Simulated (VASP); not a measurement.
TiO2, 12 atoms in the cell. It takes space group P2_1/c (No. 14, monoclinic). The conventional cell has a = 4.813 Å, b = 4.872 Å, c = 5.041 Å, α = 90.00°, β = 99.86°, γ = 90.00°. Ti (site symmetry 1) has 7 O at 1.88 to 2.20 Å within 2.5 Å. Within 2.5 Å of O (site symmetry 1) lie 3 Ti at 1.88 to 2.03 Å and 2 O at 2.41 to 2.43 Å. Within 2.8 Å of O (site symmetry 1) lie 4 Ti at 2.00 to 2.20 Å and 8 O at 2.41 to 2.80 Å. 

```yaml
Program: VASP 6.6.1
Task: relaxation of cell and atoms
Functional: PBE
Potentials_or_basis: VASP PAW PBE potentials, release 64 (Ti_sv, O)
Cutoff: 600 eV
k_mesh: 6 × 6 × 6
Occupations: fermi-dirac, width 0.05 eV
Spin: no spin polarisation
Dipole_correction: no
Further_INCAR_settings: ALGO = Normal; EDIFF = 1e-06; IBRION = 2; EDIFFG = -0.01; NSW = 60; ISIF = 3
```

Potentials or basis: VASP PAW PBE potentials, release 64 (Ti_sv, O).

The run is started by

```sh
$ cat potpaw_PBE.64/Ti_sv/POTCAR potpaw_PBE.64/O/POTCAR > POTCAR
$ mpirun -np 4 vasp_std > vasp.out
```

Hardware: 4 MPI ranks on Intel(R) Xeon(R) 6975P-C (Granite Rapids) (shared host).

**Question.** Estimate the wall time of this run.

**Answer.** Wall time 25 min on 4 MPI ranks on Intel(R) Xeon(R) 6975P-C (Granite Rapids), on a shared host, peak memory 0.57 GiB a rank. Counts: scf iterations 188, k points 80, ion steps 27.
